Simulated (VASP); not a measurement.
# ZnO (P6_3mc) in VASP: further runs

ZnO is run at these levels: PBE; tasks: single point.

Everything below comes from runs of VASP 6.6.1. Logs are shortened: lines on timing, memory, paths and dates and some standing lists are left out, and cuts for length are marked.

**1. The cell of the first run**

It takes space group P6_3mc (No. 186, hexagonal). Conventional cell: a = 3.220 Å, b = 3.220 Å, c = 5.200 Å, α = 90.00°, β = 90.00°, γ = 120.00°. Within 2.6 Å of Zn (site symmetry 3m) lie 4 O at 1.95 to 1.97 Å. O (site symmetry 3m) has 4 Zn at 1.95 to 1.97 Å within 2.6 Å.

**2. Single point, PBE**

INCAR reads:

```
SYSTEM = ZnO
PREC     = Accurate       ! precision mode
ENCUT    = 600            ! plane-wave cutoff, eV
EDIFF    = 1E-6           ! SCF threshold, eV
ISMEAR   = -1             ! smearing method
SIGMA    = 5E-4           ! smearing width, eV
LREAL    = .FALSE.        ! projectors in reciprocal space
LASPH    = .TRUE.         ! aspherical terms in the spheres
NELM     = 120            ! most SCF steps
ALGO     = Normal         ! electronic algorithm
ISIF     = 2              ! what is computed and relaxed
LWAVE    = .FALSE.        ! write WAVECAR
LCHARG   = .FALSE.        ! write CHGCAR
GGA      = PE             ! functional
NBANDS   = 26             ! bands
GGA_COMPAT= .FALSE.
```

KPOINTS reads:

```
regular mesh
0
G
  8 8 4
  0 0 0
```

POSCAR reads:

```
ZnO
1.0
    3.2199992200      0.0000000000      0.0000000000
   -1.6099996100      2.7886011300      0.0000000000
    0.0000000000      0.0000000000      5.2000000000
Zn O
2 2
Direct
    0.3333333300      0.6666666700      0.0000000000
    0.6666666700      0.3333333300      0.5000000000
    0.3333333300      0.6666666700      0.3750000000
    0.6666666700      0.3333333300      0.8750000000
```

Potentials or basis: VASP PAW PBE potentials, release 64 (Zn, O).

Launch:

```bash
$ cat potpaw_PBE.64/Zn/POTCAR potpaw_PBE.64/O/POTCAR > POTCAR
$ mpirun -np 1 vasp_std > vasp.out
```

OUTCAR:

```text
SYSTEM = ZnO
   PREC = Accurate
   ENCUT = 600
   EDIFF = 1E-6
   ISMEAR = -1
   LREAL = .FALSE.
   LASPH = .TRUE.
   NELM = 120
   ISIF = 2
   GGA = PE

 ion  position               nearest neighbor table
   1  0.333  0.667  0.000-   3 1.95   4 1.97   4 1.97   4 1.97
   2  0.667  0.333  0.500-   4 1.95   3 1.97   3 1.97   3 1.97
   3  0.333  0.667  0.375-   1 1.95   2 1.97   2 1.97   2 1.97
   4  0.667  0.333  0.875-   2 1.95   1 1.97   1 1.97   1 1.97

  LATTYP: Found a hexagonal cell.
 ALAT       =     3.2199992200
 C/A-ratio  =     1.6149072235

  Lattice vectors:

 A1 = (   3.2199992200,   0.0000000000,   0.0000000000)
 A2 = (  -1.6099996100,   2.7886011300,   0.0000000000)
 A3 = (   0.0000000000,   0.0000000000,   5.2000000000)

Analysis of symmetry for initial positions (statically):
=====================================================================
 Subroutine PRICEL returns:
 Original cell was already a primitive cell.

 Routine SETGRP: Setting up the symmetry group for a
 hexagonal supercell.

 Subroutine GETGRP returns: Found 12 space group operations
 (whereof  6 operations were pure point group operations)
 out of a pool of 24 trial point group operations.

The static configuration has the point symmetry C_3v.
 The point group associated with its full space group is C_6v.

Analysis of symmetry for dynamics (positions and initial velocities):
=====================================================================
 Subroutine PRICEL returns:
 Original cell was already a primitive cell.

 Routine SETGRP: Setting up the symmetry group for a
 hexagonal supercell.

 Subroutine GETGRP returns: Found 12 space group operations
 (whereof  6 operations were pure point group operations)
 out of a pool of 24 trial point group operations.

The dynamic configuration has the point symmetry C_3v.
 The point group associated with its full space group is C_6v.

 Subroutine INISYM returns: Found 12 space group operations
 (whereof  6 operations are pure point group operations),
 and found     1 'primitive' translations

----------------------------------------------------------------------------------------

                                     Primitive cell

  volume of cell :      46.6923

  direct lattice vectors                    reciprocal lattice vectors
     3.219999220  0.000000000  0.000000000     0.310559081  0.179301369  0.000000000
    -1.609999610  2.788601130  0.000000000     0.000000000  0.358602738  0.000000000
     0.000000000  0.000000000  5.200000000     0.000000000  0.000000000  0.192307692

  length of vectors
     3.219999220  3.219999225  5.200000000     0.358602738  0.358602738  0.192307692

  position of ions in fractional coordinates (direct lattice)
     0.333333330  0.666666670  0.000000000
     0.666666670  0.333333330  0.500000000
     0.333333330  0.666666670  0.375000000
     0.666666670  0.333333330  0.875000000

  ion indices of the primitive-cell ions
   primitive index   ion index
                 1           1
                 2           2
                 3           3
                 4           4

----------------------------------------------------------------------------------------

 KPOINTS: regular mesh

Automatic generation of k-mesh.
 Grid dimensions read from file:
 generate k-points for:    8    8    4

 Generating k-lattice:

  Cartesian coordinates                     Fractional coordinates (reciprocal lattice)
     0.038819885  0.022412671  0.000000000     0.125000000  0.000000000  0.000000000
     0.000000000  0.044825342  0.000000000     0.000000000  0.125000000  0.000000000
     0.000000000  0.000000000  0.048076923     0.000000000  0.000000000  0.250000000

  Length of vectors
     0.044825342  0.044825342  0.048076923

  Shift w.r.t. Gamma in fractional coordinates (k-lattice)
     0.000000000  0.000000000  0.000000000

 Subroutine IBZKPT returns following result:
 ===========================================

 Found     30 irreducible k-points:

 Following reciprocal coordinates:
            Coordinates               Weight
  0.000000  0.000000  0.000000      1.000000
  0.125000  0.000000  0.000000      6.000000
  0.250000  0.000000  0.000000      6.000000
  0.375000 -0.000000  0.000000      6.000000
  0.500000  0.000000  0.000000      3.000000
  0.125000  0.125000  0.000000      6.000000
[... 16 lines left out ...]
  0.250000  0.000000  0.500000      6.000000
  0.375000 -0.000000  0.500000      6.000000
 [... further k-points ...]
   k-points           NKPTS =     30   k-points in BZ     NKDIM =     30   number of bands    NBANDS=     26
   number of dos      NEDOS =    301   number of ions     NIONS =      4
   total plane-waves  NPLWV =  32928
   dimension x,y,z NGX =    28 NGY =   28 NGZ =   42
   dimension x,y,z NGXF=    56 NGYF=   56 NGZF=   84
   ions per type =               2   2
   NGX,Y,Z   is equivalent  to a cutoff of  14.46, 14.46, 13.43 a.u.
   NGXF,Y,Z  is equivalent  to a cutoff of  28.91, 28.91, 26.86 a.u.
 SYSTEM =  ZnO
   PREC   = accura    normal or accurate (medium, high low for compatibility)
   ISTART =      0    job   : 0-new  1-cont  2-samecut
   ICHARG =      2    charge: 1-file 2-atom 10-const
   ISPIN  =      1    spin polarized calculation?
   LNONCOLLINEAR =      F non collinear calculations
   LSORBIT =      F    spin-orbit coupling
   LASPH  =      T    aspherical Exc in radial PAW
   ENCUT  =  600.0 eV  44.10 Ry    6.64 a.u.   6.43  6.43 10.39*2*pi/ulx,y,z
   NELM   =    120;   NELMIN=  2; NELMDL= -5     # of ELM steps
   EDIFF  = 0.1E-05   stopping-criterion for ELM
   LREAL  =      F    real-space projection
   EDIFFG = 0.1E-04   stopping-criterion for IOM
   NSW    =      0    number of steps for IOM
   IBRION =     -1    ionic relax: 0-MD 1-quasi-New 2-CG
   NFREE  =      0    steps in history (QN), initial steepest desc. (CG)
   ISIF   =      2    stress and relaxation
   ISYM   =      2    0-nonsym 1-usesym 2-fastsym
   POTIM  = 0.5000    time-step for ionic-motion
   TEBEG  =    0.0;   TEEND  =   0.0 temperature during run
   PSTRESS=    0.0 pullay stress
   NELECT =      36.0000    total number of electrons
   NUPDOWN=      -1.0000    fix difference up-down
   EMIN   =  10.00;   EMAX   =-10.00  energy-range for DOS
   EFERMI =   0.00;   METHOD = LEGACY
   ISMEAR =    -1;   SIGMA  =   0.00  broadening in eV -4-tet -1-fermi 0-gaus
   EFERMI_NEDOS =   21; number of points for ismear=-14 and -15
   IALGO  =     38    algorithm
   IMIX   =      4    mixing-type and parameters
     AMIX     =   0.40;   BMIX     =  1.00
     AMIX_MAG =   1.60;   BMIX_MAG =  1.00
  volume/ion in A,a.u.               =      11.67        78.77
  Fermi-wavevector in a.u.,A,eV,Ry     =   1.501161  2.836782 30.660500  2.253483
  Thomas-Fermi vector in A             =   2.612567
   LORBIT       =      0    0 simple, 1 ext, 2 COOP (PROOUT), +10 PAW based schemes
   GGA     = PE    functional components
   LHFCALC =     F    Hartree Fock is set to
   AEXX    =    0.0000 exact exchange contribution
   IVDW    =     0    specifies the selected vdW correction
   LEPSILON=     F    determine dielectric tensor
   LRPA    =     F    only Hartree local field effects (RPA)
 non-spin polarized calculation
  energy-cutoff  :      600.00
  volume of cell :       46.69
 maximum number of plane-waves:      1579
 NGX is ok and might be reduce to    28

 number of electron      36.0000010 magnetization

 Free energy of the ion-electron system (eV)
  ---------------------------------------------------
  ext. energy  EPLUGINS =         0.00000000
  ---------------------------------------------------
  free energy    TOTEN  =       -17.78092240 eV

  energy without entropy =      -17.78092240  energy(sigma->0) =      -17.78092240

 E-fermi :   1.4674     XC(G=0): -11.0151

 val. band max:        1.3775755590   @ k =   0.0000   0.0000   0.0000
 cond. band min:       2.1888815229   @ k =   0.0000   0.0000   0.0000
 fundamental gap:      0.8113059639
 Fermi energy:         1.4673639898

 k-point     1 :       0.0000    0.0000    0.0000
  band No.  band energies     occupation
      1     -16.8705      2.00000
      2     -16.1182      2.00000
      3      -4.4466      2.00000
      4      -4.4119      2.00000
      5      -4.3929      2.00000
      6      -4.3929      2.00000
[... 18 lines left out ...]
     25      15.7064      0.00000
     26      15.7065      0.00000

 k-point     2 :       0.1250    0.0000    0.0000
  band No.  band energies     occupation
      1     -16.7825      2.00000
      2     -16.0796      2.00000
      3      -4.5028      2.00000
      4      -4.3584      2.00000
      5      -4.3466      2.00000
      6      -4.3128      2.00000
[... 18 lines left out ...]
     25      15.7055      0.00000
     26      15.8515      0.00000

 k-point     3 :       0.2500    0.0000    0.0000
  band No.  band energies     occupation
      1     -16.5552      2.00000
      2     -15.9933      2.00000
      3      -4.6813      2.00000
      4      -4.3300      2.00000
      5      -4.2482      2.00000
      6      -4.1608      2.00000
[... 18 lines left out ...]
     25      14.8445      0.00000
     26      15.6845      0.00000

 k-point     4 :       0.3750   -0.0000    0.0000
  band No.  band energies     occupation
      1     -16.2926      2.00000
      2     -15.9304      2.00000
      3      -4.7384      2.00000
      4      -4.3959      2.00000
      5      -4.1780      2.00000
      6      -3.9459      2.00000
[... 18 lines left out ...]
     25      14.7470      0.00000
     26      15.6578      0.00000

 k-point     5 :       0.5000    0.0000    0.0000
  band No.  band energies     occupation
      1     -16.1574      2.00000
      2     -15.9271      2.00000
      3      -4.6688      2.00000
      4      -4.4723      2.00000
      5      -4.1586      2.00000
      6      -3.8007      2.00000
[... 18 lines left out ...]
     25      14.5818      0.00000
     26      15.7759      0.00000

 k-point     6 :       0.1250    0.1250    0.0000
  band No.  band energies     occupation
      1     -16.6246      2.00000
      2     -16.0172      2.00000
      3      -4.5878      2.00000
      4      -4.3878      2.00000
      5      -4.2824      2.00000
      6      -4.1858      2.00000
[... 427 lines left out ...]
 k-point    21 :       0.0000    0.0000    0.5000
  band No.  band energies     occupation
      1     -16.5053      2.00000
      2     -16.5053      2.00000
      3      -4.6895      2.00000
      4      -4.6895      2.00000
      5      -4.3111      2.00000
      6      -4.3111      2.00000
[... 18 lines left out ...]
     25      14.7003      0.00000
     26      14.7003      0.00000

 k-point    22 :       0.1250    0.0000    0.5000
  band No.  band energies     occupation
      1     -16.4391      2.00000
      2     -16.4391      2.00000
      3      -4.7218      2.00000
      4      -4.7218      2.00000
      5      -4.2785      2.00000
      6      -4.2785      2.00000
[... 18 lines left out ...]
     25      14.8256      0.00000
     26      14.8256      0.00000

 k-point    23 :       0.2500    0.0000    0.5000
  band No.  band energies     occupation
      1     -16.2752      2.00000
      2     -16.2752      2.00000
      3      -4.8046      2.00000
      4      -4.8046      2.00000
      5      -4.1538      2.00000
      6      -4.1538      2.00000
[... 18 lines left out ...]
     25      15.0411      0.00000
     26      15.0411      0.00000

 k-point    24 :       0.3750   -0.0000    0.5000
  band No.  band energies     occupation
      1     -16.1052      2.00000
      2     -16.1052      2.00000
      3      -4.8605      2.00000
      4      -4.8605      2.00000
      5      -3.9735      2.00000
      6      -3.9735      2.00000
[... 18 lines left out ...]
     25      15.1438      0.00000
     26      15.1438      0.00000

 [... further k-points ...]

------------------------ aborting loop because EDIFF is reached ----------------------------------------

  FORCE on cell =-STRESS in cart. coord.  units (eV):
  Direction    XX          YY          ZZ          XY          YZ          ZX
  --------------------------------------------------------------------------------------
  -------------------------------------------------------------------------------------
  Total        2.3812324      2.3812324      3.0304276      0.0000000      0.0000000      0.0000000
  in kB       81.7084288     81.7084291    103.9845916      0.0000000      0.0000000      0.0000000
  external PRESSURE =      89.1338165 kB  Pullay stress =       0.0000000 kB

 VOLUME and BASIS-vectors are now :
 -----------------------------------------------------------------------------
  energy-cutoff  :      600.00
  volume of cell :       46.69
      direct lattice vectors                 reciprocal lattice vectors
     3.219999220  0.000000000  0.000000000     0.310559081  0.179301369  0.000000000
    -1.609999610  2.788601130  0.000000000     0.000000000  0.358602738  0.000000000
     0.000000000  0.000000000  5.200000000     0.000000000  0.000000000  0.192307692

 POSITION                                       TOTAL-FORCE (eV/Angst)
 -----------------------------------------------------------------------------------
     -0.00000      1.85907      0.00000        -0.000000      0.000000     -0.157664
      1.61000      0.92953      2.60000         0.000000      0.000000     -0.157664
     -0.00000      1.85907      1.95000         0.000000     -0.000000      0.157664
      1.61000      0.92953      4.55000        -0.000000      0.000000      0.157664
 -----------------------------------------------------------------------------------
    total drift:                               -0.000016      0.000009     -0.000937

  FREE ENERGIE OF THE ION-ELECTRON SYSTEM (eV)
  ---------------------------------------------------
  free  energy   TOTEN  =       -17.7809224035 eV

  energy  without entropy=      -17.7809224035  energy(sigma->0) =      -17.78092240
```

It took 63 s on 1 thread of AMD EPYC (Zen 3), shared host; peak memory 0.16 GiB.

What came out:

```
Free energy            : -17.7809 eV
Pressure               : 8.9 GPa
Largest force          : 0.158 eV/Å
Band gap on the k mesh : 0.81 eV
```

Forces on the atoms (eV/Å):
```
Zn   0.000  0.000 -0.158
Zn   0.000  0.000 -0.158
O    0.000  0.000  0.158
O    0.000  0.000  0.158
```

Caveat: the cell stands under pressure.

**3. Single point, PBE**

INCAR reads:

```
SYSTEM = ZnO
ALGO     = Normal         ! electronic algorithm
EDIFF    = 1E-6           ! SCF threshold, eV
ENCUT    = 600            ! plane-wave cutoff, eV
GGA      = PE             ! functional
GGA_COMPAT= .FALSE.      
ISIF     = 2              ! what is computed and relaxed
ISMEAR   = 1              ! smearing method
LASPH    = .TRUE.         ! aspherical terms in the spheres
LCHARG   = .FALSE.        ! write CHGCAR
LREAL    = .FALSE.        ! projectors in reciprocal space
LWAVE    = .FALSE.        ! write WAVECAR
NBANDS   = 26             ! bands
NELM     = 120            ! most SCF steps
PREC     = Accurate       ! precision mode
SIGMA    = 0.123          ! smearing width, eV
```

KPOINTS reads:

```
k-points
0
G
  8 8 4
  0 0 0
```

POSCAR is that of step 2.

Potentials or basis: VASP PAW PBE potentials, release 64 (Zn, O).

Launch:

```bash
$ cat potpaw_PBE.64/Zn/POTCAR potpaw_PBE.64/O/POTCAR > POTCAR
$ mpirun -np 1 vasp_std > vasp.out
```

It took 45 s on 1 thread of Intel Xeon 8481C, shared host; peak memory 0.19 GiB.

Results (log left out):

| Quantity | Value |
| --- | --- |
| Free energy | -17.7807 eV |
| Pressure | 8.9 GPa |
| Largest force | 0.158 eV/Å |
| Band gap on the k mesh | 0.81 eV |

Forces in eV/Å, atoms in the order of the input:
```
Zn   0.000  0.000 -0.158
Zn   0.000  0.000 -0.158
O    0.000  0.000  0.158
O    0.000  0.000  0.158
```

Stress tensor (GPa, compression positive):
```
 8.17  0.00  0.00
 0.00  8.17  0.00
 0.00  0.00 10.40
```

Levels at points of the mesh, in eV from the valence-band top:
| k point | band 14 | band 15 | band 16 | band 17 | band 18 | band 19 | band 20 | band 21 | band 22 | band 23 |
| --- | --- | --- | --- | --- | --- | --- | --- | --- | --- | --- |
| (0.00, 0.00, 0.00) | -0.85 | -0.85 | -0.07 | 0.00 | 0.00 | 0.81 | 5.33 | 8.27 | 13.03 | 13.03 |
| (0.50, 0.00, 0.00) | -3.54 | -2.89 | -2.33 | -1.34 | -0.81 | 5.86 | 6.89 | 7.57 | 8.65 | 10.74 |
| (0.00, 0.00, 0.50) | -2.26 | -0.42 | -0.42 | -0.42 | -0.42 | 3.50 | 3.50 | 10.18 | 10.18 | 13.32 |
| (0.50, 0.00, 0.50) | -3.77 | -1.52 | -1.52 | -1.43 | -1.43 | 5.73 | 5.73 | 8.53 | 8.53 | 11.45 |

Caveat: the cell stands under pressure.

**4. Single point, PBE**

INCAR reads:

```
SYSTEM = ZnO
  ALGO = Normal
  EDIFF = 1E-6
  ENCUT = 600
  GGA = PE
  GGA_COMPAT = .False.
  ISIF = 2
  ISMEAR = 0
  LASPH = .True.
  LCHARG = .False.
  LREAL = .False.
  LWAVE = .False.
  NBANDS = 26
  NELM = 120
  PREC = Accurate
  SIGMA = 0.01
```

KPOINTS reads:

```
k-points
0
Gamma
  8 8 4
  0 0 0
```

POSCAR is that of step 3.

Launch:

```bash
$ cat potpaw_PBE.64/Zn/POTCAR potpaw_PBE.64/O/POTCAR > POTCAR
$ mpirun -np 1 vasp_std > vasp.out
```

It took 34 s on 1 thread of Intel Xeon 8481C, shared host; peak memory 0.19 GiB.

The run converged. Its results:

| Property | Result |
| --- | --- |
| Free energy | -17.7809 eV |
| Pressure | 8.9 GPa |
| Largest force | 0.158 eV/Å |
| Band gap on the k mesh | 0.81 eV |

Forces in eV/Å, atoms in the order of the input:
```
Zn   0.000  0.000 -0.158
Zn   0.000  0.000 -0.158
O    0.000  0.000  0.158
O    0.000  0.000  0.158
```

Stress tensor (GPa, compression positive):
```
 8.17  0.00  0.00
 0.00  8.17  0.00
 0.00  0.00 10.40
```

Levels at points of the mesh, in eV from the valence-band top:
```
           k point  band 15  band 16  band 17  band 18  band 19  band 20  band 21  band 22
(0.00, 0.00, 0.00)    -0.85    -0.07     0.00     0.00     0.81     5.33     8.27    13.03
(0.50, 0.00, 0.00)    -2.89    -2.33    -1.34    -0.81     5.86     6.89     7.57     8.65
(0.00, 0.00, 0.50)    -0.42    -0.42    -0.42    -0.42     3.50     3.50    10.18    10.18
(0.50, 0.00, 0.50)    -1.52    -1.52    -1.43    -1.43     5.73     5.73     8.53     8.53
```

Caveat: the cell stands under pressure.

**5. Overview**

```csv
smearing,gap on the mesh (eV),pressure (GPa),largest force (eV/Å)
fermi-dirac 0.0005 eV,0.81,8.9,0.16
methfessel-paxton 0.123 eV,0.81,8.9,0.16
gaussian 0.01 eV,0.81,8.9,0.16
```

Alike in all rows: task single point; level PBE; potentials or basis VASP PAW PBE potentials, release 64 (Zn, O); no spin polarisation; cell as given; k mesh 8 × 8 × 4; cutoff (eV) 600.

Caveats: the cell stands under pressure.

Absolute energies hang on the potentials; compare differences alone.
